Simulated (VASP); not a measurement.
# GaBiSe3 (Immm) in VASP: single point with PBE

Aim: the single point of GaBiSe3 with PBE.

Program: VASP 6.6.1. These are calculated values, not measurements. Logs are shortened: lines on timing, memory, paths and dates and some standing lists are left out, and cuts for length are marked.

### Step 1. The cell of the first run

It takes space group Immm (No. 71, orthorhombic). The conventional cell has a = 5.243 Å, b = 5.837 Å, c = 8.036 Å, α = 90.00°, β = 90.00°, γ = 90.00°. Within 3.3 Å of Ga (site symmetry mmm) lie 4 Se at 2.51 to 2.62 Å and 2 Bi at 2.92 Å. Within 4.1 Å of Bi (site symmetry mmm) lie 2 Ga at 2.92 Å and 14 Se at 3.02 to 4.02 Å. Within 3.7 Å of Se (site symmetry mmm) lie 2 Ga at 2.62 Å and 8 Se at 3.29 to 3.63 Å. Within 3.3 Å of Se (site symmetry mm2) lie 1 Ga at 2.51 Å and 3 Se at 3.02 to 3.29 Å and 2 Bi at 3.02 Å.

The cell was generated, and may not be a known phase.

### Step 2. Single point, PBE

File INCAR:

```
SYSTEM = GaBiSe3
  ALGO = Normal
  EDIFF = 1E-6
  ENCUT = 500
  GGA = PE
  GGA_COMPAT = .FALSE.
  ISIF = 2
  ISMEAR = 0
  LASPH = .TRUE.
  LCHARG = .FALSE.
  LREAL = .FALSE.
  LWAVE = .FALSE.
  NBANDS = 31
  NELM = 120
  PREC = Accurate
  SIGMA = 0.15
```

File KPOINTS:

```
k-points
0
G
  3 3 3
  0 0 0
```

File POSCAR:

```
GaBiSe3
1.0
   -2.9184923880      2.6212976198      4.0182279582
    2.9184923880     -2.6212976198      4.0182279582
    2.9184923880      2.6212976198     -4.0182279582
Ga Bi Se
1 1 3
Direct
    0.5000000000      0.5000000000      0.0000000000
    0.5000000000      0.0000000000      0.5000000000
    0.0000000000      0.5000000000      0.5000000000
    0.8122657515      0.8122657515      0.0000000000
    0.1877342485      0.1877342485      0.0000000000
```

Potentials or basis: VASP PAW PBE potentials, release 64 (Ga_d, Bi_d, Se).

On the command line:

```bash
cat potpaw_PBE.64/Ga_d/POTCAR potpaw_PBE.64/Bi_d/POTCAR potpaw_PBE.64/Se/POTCAR > POTCAR
mpirun -np 1 vasp_std > vasp.out
```

OUTCAR:

```text
SYSTEM = GaBiSe3
   EDIFF = 1E-6
   ENCUT = 500
   GGA = PE
   ISIF = 2
   ISMEAR = 0
   LASPH = .TRUE.
   LREAL = .FALSE.
   NELM = 120
   PREC = Accurate

 ion  position               nearest neighbor table
   1  0.500  0.500  0.000-   4 2.51   5 2.51   3 2.62   3 2.62   2 2.92   2 2.92
   2  0.500  0.000  0.500-   1 2.92   1 2.92   4 3.02   5 3.02   5 3.02   4 3.02
   3  0.000  0.500  0.500-   1 2.62   1 2.62
   4  0.812  0.812  0.000-   1 2.51   2 3.02   2 3.02
   5  0.188  0.188  0.000-   1 2.51   2 3.02   2 3.02

  LATTYP: Found a body centered orthorhombic cell.
 ALAT       =     5.2425952396
 B/A-ratio  =     1.1133769649
 C/A-ratio  =     1.5329155789

  Lattice vectors:

 A1 = (   2.9184923880,   2.6212976198,   4.0182279582)
 A2 = (  -2.9184923880,  -2.6212976198,   4.0182279582)
 A3 = (   2.9184923880,  -2.6212976198,  -4.0182279582)

Analysis of symmetry for initial positions (statically):
=====================================================================
 Subroutine PRICEL returns:
 Original cell was already a primitive cell.

 Routine SETGRP: Setting up the symmetry group for a
 body centered orthorhombic supercell.

 Subroutine GETGRP returns: Found  8 space group operations
 (whereof  8 operations were pure point group operations)
 out of a pool of  8 trial point group operations.

The static configuration has the point symmetry D_2h.

Analysis of symmetry for dynamics (positions and initial velocities):
=====================================================================
 Subroutine PRICEL returns:
 Original cell was already a primitive cell.

 Routine SETGRP: Setting up the symmetry group for a
 body centered orthorhombic supercell.

 Subroutine GETGRP returns: Found  8 space group operations
 (whereof  8 operations were pure point group operations)
 out of a pool of  8 trial point group operations.

The dynamic configuration has the point symmetry D_2h.

 Subroutine INISYM returns: Found  8 space group operations
 (whereof  8 operations are pure point group operations),
 and found     1 'primitive' translations

----------------------------------------------------------------------------------------

                                     Primitive cell

  volume of cell :     122.9616

  direct lattice vectors                    reciprocal lattice vectors
    -2.918492388  2.621297620  4.018227958     0.000000000  0.190745223  0.124432960
[... 76 lines left out ...]
   LREAL  =      F    real-space projection
   EDIFFG = 0.1E-04   stopping-criterion for IOM
   NSW    =      0    number of steps for IOM
   IBRION =     -1    ionic relax: 0-MD 1-quasi-New 2-CG
   NFREE  =      0    steps in history (QN), initial steepest desc. (CG)
   ISIF   =      2    stress and relaxation
   ISYM   =      2    0-nonsym 1-usesym 2-fastsym
   POTIM  = 0.5000    time-step for ionic-motion
   TEBEG  =    0.0;   TEEND  =   0.0 temperature during run
   PSTRESS=    0.0 pullay stress
   NELECT =      46.0000    total number of electrons
   NUPDOWN=      -1.0000    fix difference up-down
   EMIN   =  10.00;   EMAX   =-10.00  energy-range for DOS
   EFERMI =   0.00;   METHOD = LEGACY
   ISMEAR =     0;   SIGMA  =   0.15  broadening in eV -4-tet -1-fermi 0-gaus
   EFERMI_NEDOS =   21; number of points for ismear=-14 and -15
   IALGO  =     38    algorithm
   IMIX   =      4    mixing-type and parameters
     AMIX     =   0.40;   BMIX     =  1.00
     AMIX_MAG =   1.60;   BMIX_MAG =  1.00
  volume/ion in A,a.u.               =      24.59       165.96
  Fermi-wavevector in a.u.,A,eV,Ry     =   1.179608  2.229135 18.932160  1.391474
  Thomas-Fermi vector in A             =   2.315915
   LORBIT       =      0    0 simple, 1 ext, 2 COOP (PROOUT), +10 PAW based schemes
   GGA     = PE    functional components
   LHFCALC =     F    Hartree Fock is set to
   AEXX    =    0.0000 exact exchange contribution
   IVDW    =     0    specifies the selected vdW correction
   LEPSILON=     F    determine dielectric tensor
   LRPA    =     F    only Hartree local field effects (RPA)
 non-spin polarized calculation
 Gauss-broadening in eV      SIGMA  =   0.15
  energy-cutoff  :      500.00
  volume of cell :      122.96
 maximum number of plane-waves:      3135
 NGX is ok and might be reduce to    42

 number of electron      46.0000002 magnetization

 Free energy of the ion-electron system (eV)
  ---------------------------------------------------
  ext. energy  EPLUGINS =         0.00000000
  ---------------------------------------------------
  free energy    TOTEN  =       -17.16857510 eV

  energy without entropy =      -17.14391011  energy(sigma->0) =      -17.15624260

 E-fermi :   4.6508     XC(G=0):  -9.9289

 val. band max:        4.4930945067   @ k =   0.3333   0.3333  -0.0000
 cond. band min:       4.6881480335   @ k =  -0.3333   0.3333  -0.0000
 fundamental gap:      0.1950535268
 Fermi energy:         4.6507977804

 k-point     1 :       0.0000    0.0000    0.0000
  band No.  band energies     occupation
      1     -18.5028      2.00000
      2     -18.4917      2.00000
      3     -18.4225      2.00000
      4     -18.3988      2.00000
      5     -18.3793      2.00000
      6     -10.1867      2.00000
[... 261 lines left out ...]
     30      11.7582      0.00000
     31      12.6862      0.00000

------------------------ aborting loop because EDIFF is reached ----------------------------------------

  FORCE on cell =-STRESS in cart. coord.  units (eV):
  Direction    XX          YY          ZZ          XY          YZ          ZX
  --------------------------------------------------------------------------------------
  -------------------------------------------------------------------------------------
  Total       -0.1889715      0.5992416      0.0227747      0.0000000      0.0000000      0.0000000
  in kB       -2.4622805      7.8080591      0.2967527      0.0000000      0.0000000      0.0000000
  external PRESSURE =       1.8808438 kB  Pullay stress =       0.0000000 kB

 VOLUME and BASIS-vectors are now :
 -----------------------------------------------------------------------------
  energy-cutoff  :      500.00
  volume of cell :      122.96
      direct lattice vectors                 reciprocal lattice vectors
    -2.918492388  2.621297620  4.018227958     0.000000000  0.190745223  0.124432960
     2.918492388 -2.621297620  4.018227958     0.171321331  0.000000000  0.124432960
     2.918492388  2.621297620 -4.018227958     0.171321331  0.190745223  0.000000000

 POSITION                                       TOTAL-FORCE (eV/Angst)
 -----------------------------------------------------------------------------------
      0.00000      0.00000      4.01823         0.000000     -0.000000      0.000000
      0.00000      2.62130      0.00000         0.000000     -0.000000      0.000000
      2.91849      0.00000      0.00000         0.000000     -0.000000      0.000000
      0.00000      0.00000      6.52774        -0.000000      0.000000      0.063613
      0.00000      0.00000      1.50872         0.000000      0.000000     -0.063613
 -----------------------------------------------------------------------------------
    total drift:                               -0.000000     -0.000000      0.000000

  FREE ENERGIE OF THE ION-ELECTRON SYSTEM (eV)
  ---------------------------------------------------
  free  energy   TOTEN  =       -17.1685750992 eV

  energy  without entropy=      -17.1439101094  energy(sigma->0) =      -17.15624260
```

stdout:

```text
POSCAR found type information on POSCAR GaBiSe
 POSCAR found :  3 types and       5 ions
 scaLAPACK will be used
 LDA part: xc-table for (Slater+PW92), standard interpolation
 POSCAR, INCAR and KPOINTS ok, starting setup
 FFT: planning ... GRIDC
 FFT: planning ... GRID_SOFT
 FFT: planning ... GRID
 WAVECAR not read
 entering main loop
```

Wall time 35 s (1 thread of Intel Xeon 8481C, shared host); peak memory 0.26 GiB.

Results:

* Free energy: -17.1686 eV
* Pressure: 0.2 GPa
* Largest force: 0.064 eV/Å
* Band gap on the k mesh: zero (bands 23 and 24 overlap by 0.51 eV)

Forces on the atoms (eV/Å):
```
Ga   0.000  0.000  0.000
Bi   0.000  0.000  0.000
Se   0.000  0.000  0.000
Se   0.000  0.000  0.064
Se   0.000  0.000 -0.064
```

Caveat: the k points lie up to 0.48 Å⁻¹ apart, too coarse for converged energies and pressures of a metal; spin-orbit coupling is left out, which moves the levels of the heavy elements.

The gap in the log of VASP goes by the Fermi energy; the results here count the filled bands.